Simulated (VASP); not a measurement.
# Cr (P6_3/mmc) in VASP: a series of runs

Cr is run at these levels: PBE; tasks: single point.

All numbers are computed with VASP 6.6.1; they aren't measurements. Logs are shortened: lines on timing, memory, paths and dates and some standing lists are left out, and cuts for length are marked.

**1. The cell of the first run**

The structure is hexagonal, space group P6_3/mmc (No. 194). The conventional cell has a = 2.881 Å, b = 2.881 Å, c = 7.847 Å, α = 90.00°, β = 90.00°, γ = 120.00°. Within 2.2 Å of Cr (site symmetry -6m2) lie 3 Cr at 1.66 Å. Within 2.2 Å of Cr (site symmetry -6m2) lie 3 Cr at 1.66 Å.

This isn't the form of Cr at room conditions, which is bcc.

**2. Single point, PBE, collinear spin, ferromagnetic start**

File INCAR:

```
SYSTEM = Cr
PREC = Accurate
ENCUT = 700
EDIFF = 1E-6
ISMEAR = 0
SIGMA = 0.1
LREAL = .FALSE.
LASPH = .TRUE.
NELM = 200
ALGO = Normal
ISIF = 2
LWAVE = .FALSE.
LCHARG = .FALSE.
ISPIN = 2
MAGMOM = 3 3 3 3
LORBIT = 11
LMAXMIX = 4
GGA = PE
NBANDS = 40
GGA_COMPAT = .FALSE.
```

File KPOINTS:

```
regular mesh
0
G
  9 9 4
  0 0 0
```

File POSCAR:

```
Cr
1.0
    2.8812770771      0.0000000000      0.0000000000
   -1.4406385386      2.4952591441      0.0000000000
    0.0000000000      0.0000000000      7.8473806572
Cr
4
Direct
    0.0000000000      0.0000000000      0.2500000000
    0.0000000000      0.0000000000      0.7500000000
    0.3333333333      0.6666666667      0.7500000000
    0.6666666667      0.3333333333      0.2500000000
```

Potentials or basis: VASP PAW PBE potentials, release 64 (Cr_sv).

Run with:

```console
cat potpaw_PBE.64/Cr_sv/POTCAR > POTCAR
mpirun -np 1 vasp_std > vasp.out
```

OUTCAR:

```text
SYSTEM = Cr
   PREC = Accurate
   ENCUT = 700
   EDIFF = 1E-6
   ISMEAR = 0
   LREAL = .FALSE.
   LASPH = .TRUE.
   NELM = 200
   ISIF = 2
   ISPIN = 2
   LORBIT = 11
   GGA = PE

 ion  position               nearest neighbor table
   1  0.000  0.000  0.250-   4 1.66   4 1.66   4 1.66
   2  0.000  0.000  0.750-   3 1.66   3 1.66   3 1.66
   3  0.333  0.667  0.750-   2 1.66   2 1.66   2 1.66
   4  0.667  0.333  0.250-   1 1.66   1 1.66   1 1.66

  LATTYP: Found a hexagonal cell.
 ALAT       =     2.8812770771
 C/A-ratio  =     2.7235772358

  Lattice vectors:

 A1 = (   2.8812770771,   0.0000000000,   0.0000000000)
 A2 = (  -1.4406385386,   2.4952591441,   0.0000000000)
 A3 = (   0.0000000000,   0.0000000000,   7.8473806572)

Analysis of symmetry for initial positions (statically):
=====================================================================
 Subroutine PRICEL returns:
 Original cell was already a primitive cell.

 Routine SETGRP: Setting up the symmetry group for a
 hexagonal supercell.

 Subroutine GETGRP returns: Found 24 space group operations
 (whereof 12 operations were pure point group operations)
 out of a pool of 24 trial point group operations.

The static configuration has the point symmetry D_3d.
 The point group associated with its full space group is D_6h.

Analysis of symmetry for dynamics (positions and initial velocities):
=====================================================================
 Subroutine PRICEL returns:
 Original cell was already a primitive cell.

 Routine SETGRP: Setting up the symmetry group for a
 hexagonal supercell.

 Subroutine GETGRP returns: Found 24 space group operations
 (whereof 12 operations were pure point group operations)
 out of a pool of 24 trial point group operations.

The dynamic configuration has the point symmetry D_3d.
 The point group associated with its full space group is D_6h.

Analysis of structural, dynamic, and magnetic symmetry:
=====================================================================
 Subroutine PRICEL returns:
 Original cell was already a primitive cell.

 Routine SETGRP: Setting up the symmetry group for a
 hexagonal supercell.

 Subroutine GETGRP returns: Found 24 space group operations
 (whereof 12 operations were pure point group operations)
 out of a pool of 24 trial point group operations.

The overall configuration has the point symmetry D_3d.
 The point group associated with its full space group is D_6h.

 Subroutine INISYM returns: Found 24 space group operations
 (whereof 12 operations are pure point group operations),
 and found     1 'primitive' translations

----------------------------------------------------------------------------------------

                                     Primitive cell

  volume of cell :      56.4190

  direct lattice vectors                    reciprocal lattice vectors
     2.881277077  0.000000000  0.000000000     0.347068322  0.200379989  0.000000000
    -1.440638539  2.495259144  0.000000000     0.000000000  0.400759978  0.000000000
     0.000000000  0.000000000  7.847380657     0.000000000  0.000000000  0.127431055

  length of vectors
     2.881277077  2.881277077  7.847380657     0.400759978  0.400759978  0.127431055

  position of ions in fractional coordinates (direct lattice)
     0.000000000  0.000000000  0.250000000
     0.000000000  0.000000000  0.750000000
     0.333333333  0.666666667  0.750000000
     0.666666667  0.333333333  0.250000000

  ion indices of the primitive-cell ions
   primitive index   ion index
                 1           1
                 2           2
                 3           3
                 4           4

----------------------------------------------------------------------------------------

 KPOINTS: regular mesh

Automatic generation of k-mesh.
 Grid dimensions read from file:
 generate k-points for:    9    9    4

 Generating k-lattice:

  Cartesian coordinates                     Fractional coordinates (reciprocal lattice)
     0.038563147  0.022264443  0.000000000     0.111111111  0.000000000  0.000000000
     0.000000000  0.044528886  0.000000000     0.000000000  0.111111111  0.000000000
     0.000000000  0.000000000  0.031857764     0.000000000  0.000000000  0.250000000

  Length of vectors
     0.044528886  0.044528886  0.031857764

  Shift w.r.t. Gamma in fractional coordinates (k-lattice)
     0.000000000  0.000000000  0.000000000

 Subroutine IBZKPT returns following result:
 ===========================================

 Found     36 irreducible k-points:

 Following reciprocal coordinates:
            Coordinates               Weight
  0.000000  0.000000  0.000000      1.000000
  0.111111  0.000000  0.000000      6.000000
  0.222222  0.000000  0.000000      6.000000
  0.333333  0.000000  0.000000      6.000000
  0.444444  0.000000  0.000000      6.000000
  0.111111  0.111111  0.000000      6.000000
[... 16 lines left out ...]
  0.333333  0.222222  0.250000     24.000000
  0.333333  0.333333  0.250000      4.000000
 [... further k-points ...]
   k-points           NKPTS =     36   k-points in BZ     NKDIM =     36   number of bands    NBANDS=     40
   number of dos      NEDOS =    301   number of ions     NIONS =      4
   total plane-waves  NPLWV =  54880
   dimension x,y,z NGX =    28 NGY =   28 NGZ =   70
   dimension x,y,z NGXF=    56 NGYF=   56 NGZF=  140
   ions per type =               4
   NGX,Y,Z   is equivalent  to a cutoff of  16.16, 16.16, 14.83 a.u.
   NGXF,Y,Z  is equivalent  to a cutoff of  32.31, 32.31, 29.66 a.u.
 SYSTEM =  Cr
   PREC   = accura    normal or accurate (medium, high low for compatibility)
   ISTART =      0    job   : 0-new  1-cont  2-samecut
   ICHARG =      2    charge: 1-file 2-atom 10-const
   ISPIN  =      2    spin polarized calculation?
   LNONCOLLINEAR =      F non collinear calculations
   LSORBIT =      F    spin-orbit coupling
   LASPH  =      T    aspherical Exc in radial PAW
   ENCUT  =  700.0 eV  51.45 Ry    7.17 a.u.   6.22  6.22 16.93*2*pi/ulx,y,z
   NELM   =    200;   NELMIN=  2; NELMDL= -5     # of ELM steps
   EDIFF  = 0.1E-05   stopping-criterion for ELM
   LREAL  =      F    real-space projection
   EDIFFG = 0.1E-04   stopping-criterion for IOM
   NSW    =      0    number of steps for IOM
   IBRION =     -1    ionic relax: 0-MD 1-quasi-New 2-CG
   NFREE  =      0    steps in history (QN), initial steepest desc. (CG)
   ISIF   =      2    stress and relaxation
   ISYM   =      2    0-nonsym 1-usesym 2-fastsym
   POTIM  = 0.5000    time-step for ionic-motion
   TEBEG  =    0.0;   TEEND  =   0.0 temperature during run
   PSTRESS=    0.0 pullay stress
   NELECT =      56.0000    total number of electrons
   NUPDOWN=      -1.0000    fix difference up-down
   EMIN   =  10.00;   EMAX   =-10.00  energy-range for DOS
   EFERMI =   0.00;   METHOD = LEGACY
   ISMEAR =     0;   SIGMA  =   0.10  broadening in eV -4-tet -1-fermi 0-gaus
   EFERMI_NEDOS =   21; number of points for ismear=-14 and -15
   IALGO  =     38    algorithm
   IMIX   =      4    mixing-type and parameters
     AMIX     =   0.40;   BMIX     =  1.00
     AMIX_MAG =   1.60;   BMIX_MAG =  1.00
  volume/ion in A,a.u.               =      14.10        95.18
  Fermi-wavevector in a.u.,A,eV,Ry     =   1.633036  3.085990 36.284098  2.666806
  Thomas-Fermi vector in A             =   2.724907
   LORBIT       =     11    0 simple, 1 ext, 2 COOP (PROOUT), +10 PAW based schemes
   GGA     = PE    functional components
   LHFCALC =     F    Hartree Fock is set to
   AEXX    =    0.0000 exact exchange contribution
   IVDW    =     0    specifies the selected vdW correction
   LEPSILON=     F    determine dielectric tensor
   LRPA    =     F    only Hartree local field effects (RPA)
 spin polarized calculation
 Gauss-broadening in eV      SIGMA  =   0.10
  energy-cutoff  :      700.00
  volume of cell :       56.42
 maximum number of plane-waves:      2398
 NGX is ok and might be reduce to    28
   NGX = 13   NGY = 13   NGZ = 33

 number of electron      55.9999982 magnetization      -0.0031089

 number of electron      55.9999982 magnetization       0.0001653

 Free energy of the ion-electron system (eV)
  ---------------------------------------------------
  ext. energy  EPLUGINS =         0.00000000
  ---------------------------------------------------
  free energy    TOTEN  =       -17.01296997 eV

  energy without entropy =      -17.01007318  energy(sigma->0) =      -17.01152157

 E-fermi :  10.7478     XC(G=0): -11.5360

 val. band max:       10.6069344891   @ k =   0.3333   0.2222   0.0000
 cond. band min:      10.8144935828   @ k =   0.1111   0.1111   0.5000
 fundamental gap:      0.2075590937
 Fermi energy:        10.7478338533

 spin component 1

 k-point     1 :       0.0000    0.0000    0.0000
  band No.  band energies     occupation
      1     -63.8120      1.00000
      2     -63.8117      1.00000
      3     -58.8651      1.00000
      4     -58.8651      1.00000
      5     -36.7706      1.00000
      6     -36.7706      1.00000
[... 32 lines left out ...]
     39      14.8495      0.00000
[... 988 lines left out ...]
     39      17.4297      0.00000
     40      17.4607      0.00000

 [... further k-points ...]

 spin component 2

 k-point     1 :       0.0000    0.0000    0.0000
  band No.  band energies     occupation
      1     -63.8120      1.00000
      2     -63.8117      1.00000
      3     -58.8651      1.00000
      4     -58.8651      1.00000
      5     -36.7706      1.00000
      6     -36.7706      1.00000
[... 32 lines left out ...]
     39      14.8495      0.00000
[... 988 lines left out ...]
     39      17.4299      0.00000
     40      17.4609      0.00000

 [... further k-points ...]

------------------------ aborting loop because EDIFF is reached ----------------------------------------

  FORCE on cell =-STRESS in cart. coord.  units (eV):
  Direction    XX          YY          ZZ          XY          YZ          ZX
  --------------------------------------------------------------------------------------
  -------------------------------------------------------------------------------------
  Total       67.2685261     67.2685261     -4.8088389     -0.0000000     -0.0000000      0.0000000
  in kB     1910.2802922   1910.2802922   -136.5605983     -0.0000000     -0.0000000      0.0000000
  external PRESSURE =    1227.9999954 kB  Pullay stress =       0.0000000 kB

 VOLUME and BASIS-vectors are now :
 -----------------------------------------------------------------------------
  energy-cutoff  :      700.00
  volume of cell :       56.42
      direct lattice vectors                 reciprocal lattice vectors
     2.881277077  0.000000000  0.000000000     0.347068322  0.200379989  0.000000000
    -1.440638539  2.495259144  0.000000000     0.000000000  0.400759978  0.000000000
     0.000000000  0.000000000  7.847380657     0.000000000  0.000000000  0.127431055

 POSITION                                       TOTAL-FORCE (eV/Angst)
 -----------------------------------------------------------------------------------
      0.00000      0.00000      1.96185        -0.000000      0.000000     -0.000000
      0.00000      0.00000      5.88554         0.000000     -0.000000     -0.000000
     -0.00000      1.66351      5.88554        -0.000000     -0.000000      0.000000
      1.44064      0.83175      1.96185        -0.000000      0.000000     -0.000000
 -----------------------------------------------------------------------------------
    total drift:                                0.000000     -0.000000     -0.000000

  FREE ENERGIE OF THE ION-ELECTRON SYSTEM (eV)
  ---------------------------------------------------
  free  energy   TOTEN  =       -17.0129699704 eV

  energy  without entropy=      -17.0100731751  energy(sigma->0) =      -17.01152157

 total charge

# of ion       s       p       d       tot
------------------------------------------
    1        2.192   6.034   4.759  12.985
    2        2.192   6.034   4.759  12.985
    3        2.189   6.034   4.760  12.984
    4        2.189   6.034   4.760  12.984
--------------------------------------------------
tot          8.764  24.136  19.038  51.938

 magnetization (x)

# of ion       s       p       d       tot
------------------------------------------
    1       -0.000  -0.000  -0.000  -0.000
    2       -0.000  -0.000  -0.000  -0.000
    3       -0.000   0.000  -0.000  -0.000
    4       -0.000   0.000  -0.000  -0.000
--------------------------------------------------
tot         -0.000  -0.000  -0.000  -0.000
```

Wall time 7.9 min (1 thread of Intel Xeon Platinum 8259CL at 2.50GHz (Skylake/Cascade Lake), shared host); peak memory 0.35 GiB.

Results:

```yaml
Free_energy: -17.0130 eV
Pressure: 122.8 GPa
Band_gap_on_the_k_mesh: zero (filled and empty bands overlap)
Net_moment: 0.00 μB per cell
Valence_electrons_inside_the_program's_atomic_spheres: Cr 12.98
```

Stress tensor (GPa, compression positive):
```
191.03   0.00   0.00
  0.00 191.03   0.00
  0.00   0.00 -13.66
```

Levels at points of the mesh, in eV from the Fermi level:
Spin up:
| k point | band 26 | band 27 | band 28 | band 29 | band 30 | band 31 |
| --- | --- | --- | --- | --- | --- | --- |
| (0.00, 0.00, 0.00) | -1.01 | -1.01 | -1.00 | -1.00 | 0.60 | 0.60 |
| (0.00, 0.00, 0.50) | -1.00 | -1.00 | -1.00 | 0.41 | 0.41 | 0.60 |
Spin down:
```csv
k point,band 26,band 27,band 28,band 29,band 30,band 31
"(0.00, 0.00, 0.00)",-1.01,-1.01,-1.00,-1.00,0.60,0.60
"(0.00, 0.00, 0.50)",-1.00,-1.00,-1.00,0.41,0.41,0.60
```

Caveat: atoms lie so close that the PAW spheres overlap strongly, which falsifies energies and pressures; the stress differs along the axes, from -14 to 191 GPa; the moments typed at the start vanished in this run.

**3. Single point, PBE**

This run uses another cell than the first one, of 12.15 Å³/atom.

File INCAR:

```
PREC = Accurate ; ENCUT = 700
EDIFF = 1E-6 ; ISMEAR = 0
SIGMA = 0.1 ; LREAL = F
LASPH = T ; NELM = 120
ALGO = Normal ; ISIF = 2
LWAVE = F ; LCHARG = F
GGA = PE ; NBANDS = 36
GGA_COMPAT = F
```

File KPOINTS:

```
Automatic mesh
0
Gamma
  21 21 6
```

File POSCAR:

```
Cr
1.0
    2.6208629143      0.0000000000      0.0000000000
   -1.3104314571      2.2697338636      0.0000000000
    0.0000000000      0.0000000000      8.1708527801
Cr
4
Direct
    0.3333333333      0.6666666667      0.3771645554
    0.6666666667      0.3333333333      0.8771645554
    0.6666666667      0.3333333333      0.6228354446
    0.3333333333      0.6666666667      0.1228354446
```

Potentials or basis: VASP PAW PBE potentials, release 64 (Cr_sv).

Run with:

```console
cat potpaw_PBE.64/Cr_sv/POTCAR > POTCAR
mpirun -np 1 vasp_std > vasp.out
```

It took 4 min on 1 thread of Intel Xeon 6975P-C (Granite Rapids), shared host; peak memory 0.45 GiB.

Results (log left out):

| Quantity | Value |
| --- | --- |
| Free energy | -35.7872 eV |
| Pressure | -0.8 GPa |
| Largest force | 0.050 eV/Å |
| Band gap on the k mesh | zero (bands 28 and 29 overlap by 0.74 eV) |

Forces on the atoms (eV/Å):
```
Cr   0.000  0.000  0.050
Cr   0.000  0.000  0.050
Cr   0.000  0.000 -0.050
Cr   0.000  0.000 -0.050
```

Stress tensor (GPa, compression positive):
```
-0.90  0.00  0.00
 0.00 -0.90  0.00
 0.00  0.00 -0.53
```

Levels at points of the mesh, in eV from the Fermi level:
```csv
k point,band 24,band 25,band 26,band 27,band 28,band 29,band 30,band 31,band 32,band 33
"(0.00, 0.00, 0.00)",-0.79,-0.78,-0.78,-0.17,-0.17,0.04,0.04,0.22,0.22,0.66
"(0.00, 0.00, 0.50)",-0.63,-0.63,-0.63,-0.38,-0.38,-0.38,-0.38,0.55,0.55,0.62
```

Caveat: the run has no spin polarisation. Spin polarisation is off, so any magnetic state and its effect on volume and gap are missing.

The gap in the log of VASP goes by the Fermi energy; the results here count the filled bands.